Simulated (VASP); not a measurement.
Write the native input for VASP 6.6.1 that does the following.

```
Task                   : single point
Functional             : r2SCAN
Potentials or basis    : VASP PAW PBE potentials, release 64 (Ag)
Cutoff                 : 550 eV
k mesh                 : 18 × 18 × 18
Occupations            : gaussian, width 0.05 eV
Spin                   : no spin polarisation
Dipole correction      : no
Further INCAR settings : ALGO = Normal; EDIFF = 1e-06; NBANDS = 12
```

The system is Ag.

```xyz
1
Lattice="-1.6344 1.6344 1.6344 1.6344 -1.6344 1.6344 1.6344 1.6344 -1.6344" Properties=species:S:1:pos:R:3 pbc="T T T"
Ag    0.0000    0.0000    0.0000
```

This isn't the form of Ag at room conditions, which is fcc.

One way to write it, as run:

POSCAR

```
Ag
1.0
   -1.6343829473      1.6343829473      1.6343829473
    1.6343829473     -1.6343829473      1.6343829473
    1.6343829473      1.6343829473     -1.6343829473
Ag
1
Direct
    0.0000000000      0.0000000000      0.0000000000
```

INCAR.step1

```
SYSTEM = Ag
PREC = Accurate ; ENCUT = 550
ISMEAR = 0 ; SIGMA = 0.05
LREAL = .False. ; LASPH = .True.
NELM = 120 ; NBANDS = 12
GGA = PE ; ALGO = Normal
EDIFF = 1E-5 ; LWAVE = .True.
LCHARG = .False. ; GGA_COMPAT = .False.
```

INCAR.step2

```
SYSTEM = Ag
PREC = Accurate ; ENCUT = 550
EDIFF = 1E-6 ; ISMEAR = 0
SIGMA = 0.05 ; LREAL = .False.
LASPH = .True. ; NELM = 120
ALGO = Normal ; ISIF = 2
LWAVE = .False. ; LCHARG = .True.
METAGGA = R2SCAN ; LMIXTAU = .True.
LELF = .True. ; LVHAR = .True.
NBANDS = 12 ; ISTART = 1
GGA_COMPAT = .False.
```

KPOINTS

```
regular mesh
0
Gamma
  18 18 18
  0 0 0
```

Potentials or basis: VASP PAW PBE potentials, release 64 (Ag).

Launch:

```bash
$ cat potpaw_PBE.64/Ag/POTCAR > POTCAR
$ cp INCAR.step1 INCAR
$ mpirun -np 1 vasp_std > vasp.out
$ cp INCAR.step2 INCAR
$ mpirun -np 1 vasp_std > vasp.out
```

Results of the run:

```json
{
  "Pressure": "0.1 GPa",
  "Band gap on the k mesh": "zero (an odd number of electrons rules out a gap without spin polarisation)"
}
```

Caveat: the PAW data sets were made with another functional, which shifts forces and pressure a little.

It took 68 s on 1 thread of Intel Xeon 8481C, with other jobs on the host, peak memory 0.18 GiB.
